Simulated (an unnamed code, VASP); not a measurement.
## Two plane-wave programs on Pt

INCAR

```
SYSTEM = Pt
  PREC = Accurate
  ENCUT = 520
  EDIFF = 1E-7
  ISMEAR = 0
  SIGMA = 0.15
  LREAL = .FALSE.
  LASPH = .TRUE.
  NELM = 100
  ALGO = Fast
  ISIF = 2
  LWAVE = .FALSE.
  LCHARG = .FALSE.
  GGA = CA
  NBANDS = 11
```

The input KPOINTS:

```
regular mesh
0
G
  22 22 22
  0 0 0
```

Contents of POSCAR:

```
Pt
1.0
    0.0000000000      2.1307254711      1.6900914437
    2.1307254711      0.0000000000      1.6900914437
    2.1307254711      2.1307254711      0.0000000000
Pt
1
Direct
    0.0000000000      0.0000000000      0.0000000000
```

Input for the unnamed code:

```yaml
crystal:
  lattice:
    - [0.0, 2.1307254711, 1.6900914437]
    - [2.1307254711, 0.0, 1.6900914437]
    - [2.1307254711, 2.1307254711, 0.0]
  atoms:
    - { symbol: Pt, position: [0.0, 0.0, 0.0] }
basis:
  ecutwfc: 420
kpoints:
  mp_grid: { grid: [22, 22, 22] }
hamiltonian:
  xc: lda
  pseudopotentials: { kind: paw, paw: { folder: soft_1 } }
scf:
  occupations: { method: gaussian, width: 0.15 }
output:
  forces: true
  stress: true
  eigenvalues: true
```

Alike in both runs: task single point; functional LDA; k mesh 22 × 22 × 22; occupations gaussian, width 0.15 eV; no spin polarisation.

|  | VASP | unnamed code |
| --- | --- | --- |
| version | VASP 6.6.1 | unnamed code |
| potentials or method | VASP PAW LDA potentials, release 64 (Pt), cutoff 520 eV | scalar-relativistic, plane waves, PAW |
| valence electrons in the cell | 10 | 18 |

```csv
,VASP,unnamed code,unnamed code less VASP
gap on the k mesh at the Fermi level (eV),none,none,-
pressure (GPa),-7.7,-8.4,-0.70
"traceless stress, the component that is largest in VASP (GPa)",4.62,4.62,+0.002
```

LDA's correlation is that of Perdew and Zunger in VASP and of Perdew and Wang (1992) in the unnamed code. A gap of «none» marks a metal or a gap that the smearing closes. VASP's potentials hold 10 valence electrons a cell and the unnamed code's 18, so a difference there can come from the potentials and not from the codes.

Spin-orbit coupling is off throughout.

How long it took:

- unnamed code: 5 s of wall time on 1 thread of an Intel Xeon 6975P-C (Granite Rapids), started by `dft run input.yaml --threads 1 --pin off --max-ram 2048MiB --backend cpu --events-out ev --progress --plain --runs-dir out`.

Each time is that of a single run on a host shared with other jobs, which can slow it. A time includes anything else that the run computed. The unnamed code was a development build.
